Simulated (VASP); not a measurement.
MgSiSb2:

```xyz
8
Lattice="-3.2222 3.2222 5.9716 3.2222 -3.2222 5.9716 3.2222 3.2222 -5.9716" Properties=species:S:1:pos:R:3 pbc="T T T"
Mg    0.0000    0.0000    0.0000
Mg    0.0000    3.2222    2.9858
Si    0.0000    0.0000    5.9716
Si    3.2222    0.0000    2.9858
Sb   -1.4183    1.6111    7.4645
Sb    4.6405    1.6111    1.4929
Sb    1.6111    1.8039   -1.4929
Sb    1.6111    1.4183    4.4787
```

| Item | Value |
| --- | --- |
| Program | VASP 6.6.1 |
| Task | relaxation of cell and atoms |
| Functional | PBEsol |
| Potentials or basis | VASP PAW PBE potentials, release 64 (Mg, Si, Sb) |
| Cutoff | 600 eV |
| k mesh | 6 × 6 × 6 |
| Occupations | gaussian, width 0.02 eV |
| Spin | no spin polarisation |

At the start: pressure -1.5 GPa; volume 31.00 Å³/atom.

**Question.** How do energy, volume and symmetry change on relaxing?

**Answer.** Over 10 steps the energy falls by 4.8 meV/atom and the volume is 30.00 Å³/atom (-3.2 %); space group I-42d (No. 122, to 0.1 Å) before and after.

The path:
| step | energy change (eV) | largest force (eV/Å) | pressure (GPa) | volume (Å³) |
| --- | --- | --- | --- | --- |
| 1 | 0.0000 | 0.0661 | -1.47 | 248.00 |
| 2 | -0.0343 | 0.0379 | 0.46 | 237.93 |
| 3 | -0.0375 | 0.0129 | 0.00 | 240.14 |
| 4 | -0.0375 | 0.0113 | -0.03 | 240.30 |
| 5 | -0.0377 | 0.0053 | -0.03 | 240.25 |
| 6 | -0.0379 | 0.0081 | -0.03 | 240.15 |
| 7 | -0.0379 | 0.0148 | -0.02 | 240.10 |
| 8 | -0.0380 | 0.0056 | 0.03 | 239.84 |
| 9 | -0.0380 | 0.0066 | 0.03 | 239.87 |
| 10 | -0.0380 | 0.0001 | 0.01 | 239.98 |

Final structure:
```cif
data_structure
_symmetry_space_group_name_H-M 'P 1'
_symmetry_Int_Tables_number 1
_cell_length_a 7.4153
_cell_length_b 7.4153
_cell_length_c 7.4153
_cell_angle_alpha 128.971
_cell_angle_beta 128.971
_cell_angle_gamma 75.057
_cell_volume 239.98
loop_
_atom_site_label
_atom_site_type_symbol
_atom_site_fract_x
_atom_site_fract_y
_atom_site_fract_z
_atom_site_occupancy
Mg1 Mg 0.00000 0.00000 0.00000 1
Mg2 Mg 0.75000 0.25000 0.50000 1
Si1 Si 0.50000 0.50000 0.00000 1
Si2 Si 0.25000 0.75000 0.50000 1
Sb1 Sb 0.87500 0.40521 0.03021 1
Sb2 Sb 0.37500 0.84479 0.96979 1
Sb3 Sb 0.15521 0.12500 0.53021 1
Sb4 Sb 0.59479 0.62500 0.46979 1
```

Caveat: the PAW data sets were made with another functional, which shifts forces and pressure a little.

Run time: the PBEsol cell relaxation behind this (8 atoms in its input) took 40 min of wall time on one MPI rank of AMD EPYC 7R13. Command: `mpirun -np 1 vasp_std > vasp.out`. The host was shared with other jobs.
